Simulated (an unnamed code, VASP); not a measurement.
MgSe in VASP and in the unnamed code

The input INCAR:

```
SYSTEM = MgSe
PREC     = Accurate       ! precision mode
ENCUT    = 520            ! plane-wave cutoff, eV
EDIFF    = 1E-8           ! SCF threshold, eV
ISMEAR   = -1             ! smearing method
SIGMA    = 0.01           ! smearing width, eV
LREAL    = .FALSE.        ! projectors in reciprocal space
LASPH    = .TRUE.         ! aspherical terms in the spheres
NELM     = 120            ! most SCF steps
ALGO     = Normal         ! electronic algorithm
ISIF     = 2              ! what is computed and relaxed
LWAVE    = .FALSE.        ! write WAVECAR
LCHARG   = .FALSE.        ! write CHGCAR
GGA      = PS             ! functional
LEFG     = .TRUE.       
NBANDS   = 16             ! bands
GGA_COMPAT= .FALSE.
```

File KPOINTS:

```
Automatic mesh
0
G
  7 7 4
  0 0 0
```

Contents of POSCAR:

```
MgSe
1.0
    4.1644133652      0.0000000000      0.0000000000
   -2.0822066826      3.6064877661      0.0000000000
    0.0000000000      0.0000000000      6.7245887279
Mg Se
2 2
Direct
    0.6666666667      0.3333333333      0.4983122400
    0.3333333333      0.6666666667      0.9983122400
    0.6666666667      0.3333333333      0.8766877600
    0.3333333333      0.6666666667      0.3766877600
```

Input for the unnamed code:

```yaml
crystal:
  lattice:
    - [4.1644133652, 0.0, 0.0]
    - [-2.0822066826, 3.6064877661, 0.0]
    - [0.0, 0.0, 6.7245887279]
  atoms:
    - { symbol: Mg, position: [0.6666666667, 0.3333333333, 0.49831224] }
    - { symbol: Mg, position: [0.3333333333, 0.6666666667, 0.99831224] }
    - { symbol: Se, position: [0.6666666667, 0.3333333333, 0.87668776] }
    - { symbol: Se, position: [0.3333333333, 0.6666666667, 0.37668776] }
kpoints:
  mp_grid: { grid: [7, 7, 4] }
scf:
  occupations: { method: fermi_dirac, width: 0.01 }
hamiltonian:
  xc: pbesol
  pseudopotentials: { kind: all_electron, datasets: crystal }
output:
  forces: true
  stress: true
  eigenvalues: true
  efg: { contact_densities: true }
```

Change from the starting cell: volume scaled by 0.96, crystal datasets.

Alike in both runs: task electric field gradients; functional PBEsol; k mesh 7 × 7 × 4; occupations fermi-dirac, width 0.01 eV; no spin polarisation.

```csv
,VASP,unnamed code
version,VASP 6.6.1,unnamed code
potentials or method,"VASP PAW PBE potentials, release 64 (Mg, Se), cutoff 520 eV","all-electron PAW with datasets made for the crystal, scalar-relativistic"
```

```tsv
	VASP	unnamed code	unnamed code less VASP
gap on the k mesh at the Fermi level (eV)	2.69	2.69	-0.003
pressure (GPa)	1.8	1.8	-0.03
traceless stress, the component that is largest in VASP (GPa)	-0.07	-0.07	-0.002
rms of the force components (eV/Å)	0.010	0.010	+0.0001
size of Vzz on the site where it differs most (V/Å²)	0.4	0.5	+0.11
```

VASP's potentials were made for PBE, not for PBEsol. Atom by atom the forces differ by 0.000 eV/Å (rms over components). The unnamed code ran all-electron here, and VASP with PAW potentials.

Time and hardware:

- unnamed code: 11 s of wall time on 1 thread of an Arm Neoverse V1, started by `dft run input.yaml --threads 1 --pin off --max-ram 6144MiB --backend cpu --events-out ev --progress --plain --runs-dir out`.

Each time is that of a single run on a host shared with other jobs, which can slow it. A run may also have computed things that aren't shown. The unnamed code was a development build. These times show the scale of the cost.
